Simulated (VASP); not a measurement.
**Y: single point with PBEsol**

The system is Y.

```
Y
1.0
     3.64740    0.00000    0.00000
    -1.82370    3.15874    0.00000
     0.00000    0.00000    5.73060
Y
2
Direct
  0.67008 0.32178 0.75123
  0.33051 0.67413 0.25563
```

This cell differs from its parent crystal: atoms moved at random.

```json
{"Program": "VASP 6.6.1", "Task": "single point", "Functional": "PBEsol", "Potentials or basis": "VASP PAW PBE potentials, release 64 (Y_sv)", "Cutoff": "520 eV", "k mesh": "8 × 8 × 5", "Occupations": "fermi-dirac, width 0.05 eV", "Spin": "no spin polarisation"}
```

```json
{
  "Pressure": "-2.1 GPa",
  "Largest force": "0.117 eV/Å",
  "Band gap on the k mesh": "zero (bands 11 and 12 overlap by 1.32 eV)"
}
```

Forces in eV/Å, atoms in the order of the input:
```
Y   -0.059  0.066  0.076
Y    0.059 -0.066 -0.076
```

Stress tensor (GPa, compression positive):
```
-2.17  0.17 -0.02
 0.17 -1.83  0.02
-0.02  0.02 -2.39
```

Levels at points of the mesh, in eV from the Fermi level:
```csv
k point,band 9,band 10,band 11,band 12,band 13,band 14
"(0.00, 0.00, 0.00)",-4.68,-1.86,0.89,1.71,1.78,1.99
"(0.50, 0.00, 0.00)",-1.65,-1.17,-0.78,-0.09,1.34,1.49
"(0.00, 0.50, 0.00)",-1.62,-1.18,-0.73,-0.09,1.25,1.50
"(0.50, 0.50, 0.00)",-1.73,-1.16,-0.88,-0.08,1.44,1.58
```

Run time: 3.4 min on 1 thread of Intel(R) Xeon(R) Platinum 8488C (Sapphire Rapids), on a shared host, peak memory 0.33 GiB.

Caveat: the cell differs from its parent crystal (atoms moved at random); the PAW data sets were made with another functional, which shifts forces and pressure a little.
